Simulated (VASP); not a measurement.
ScIn3N2: single point with PBE

Crystal: ScIn3N2.

```xyz
6
Lattice="5.9640 0.0000 0.0000 -2.9820 5.1650 0.0000 0.0000 0.0000 3.4412" Properties=species:S:1:pos:R:3 pbc="T T T"
Sc    0.0000    0.0000    1.0536
In    2.9820    0.0000    2.7757
In   -1.4910    2.5825    2.7757
In    1.4910    2.5825    2.7757
N     0.0000    3.4433    1.0475
N     2.9820    1.7217    1.0475
```

The cell was generated, and may not be a known phase.

| Quantity | Value |
| --- | --- |
| Program | VASP 6.6.1 |
| Task | single point |
| Functional | PBE |
| Potentials or basis | VASP PAW PBE potentials, release 64 (Sc_sv, In_d, N) |
| Cutoff | 600 eV |
| k mesh | 3 × 3 × 3 |
| Occupations | gaussian, width 0.15 eV |
| Spin | no spin polarisation |

```json
{"Pressure": "0.2 GPa", "Largest force": "0.022 eV/Å", "Band gap on the k mesh": "zero (bands 30 and 31 overlap by 0.58 eV)"}
```

Forces on the atoms (eV/Å):
```
Sc   0.000  0.000  0.001
In   0.000  0.000 -0.015
In   0.000  0.000 -0.015
In   0.000  0.000 -0.015
N    0.000  0.000  0.022
N    0.000  0.000  0.022
```

Stress tensor (GPa, compression positive):
```
0.10 0.00 0.00
0.00 0.10 0.00
0.00 0.00 0.29
```

Levels at points of the mesh, in eV from the Fermi level:
```tsv
k point	band 26	band 27	band 28	band 29	band 30	band 31	band 32	band 33	band 34	band 35
(0.00, 0.00, 0.00)	-4.03	-3.13	-1.21	-0.01	0.55	0.55	1.23	1.23	1.31	1.69
```

It took 70 s on 1 thread of Intel Xeon 8481C (shared host), peak memory 0.25 GiB.

Caveat: the k points lie up to 0.61 Å⁻¹ apart, too coarse for converged energies and pressures of a metal; spin-orbit coupling is left out, which moves the levels of the heavy elements.
